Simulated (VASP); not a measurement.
Al3Cu2, 5 atoms in the cell. Symmetry: P-3m1, No. 164, trigonal system. Conventional cell: a = 4.055 Å, b = 4.055 Å, c = 4.933 Å, α = 90.00°, β = 90.00°, γ = 120.00°. Within 3.3 Å of Al (site symmetry -3m) lie 6 Cu at 2.47 Å and 6 Al at 2.91 Å. Al (site symmetry 3m) has 5 Cu at 2.42 to 2.53 Å and 6 Al at 2.77 to 2.91 Å within 3.2 Å. Cu (site symmetry 3m) has 8 Al at 2.42 to 2.53 Å and 3 Cu at 2.82 Å within 3.2 Å. 

- Program: VASP 6.6.1
- Task: single point
- Functional: LDA
- Potentials or basis: VASP PAW LDA potentials, release 64 (Al, Cu)
- Cutoff: 520 eV
- k mesh: 12 × 12 × 8
- Occupations: gaussian, width 0.1 eV
- Spin: no spin polarisation
- Dipole correction: no
- Further INCAR settings: ALGO = Fast; EDIFF = 1e-07; NBANDS = 24

Potentials or basis: VASP PAW LDA potentials, release 64 (Al, Cu).

Command:

```console
$ cat potpaw_LDA.64/Al/POTCAR potpaw_LDA.64/Cu/POTCAR > POTCAR
$ mpirun -np 1 vasp_std > vasp.out
```

Hardware: 1 thread of Intel Xeon 8259CL, with other jobs on the host.

Task: Estimate the wall time of this run.

Result: It took 12 min on 1 thread of Intel Xeon 8259CL, on a shared host, peak memory 0.3 GiB. Counts: scf iterations 23, k points 131.
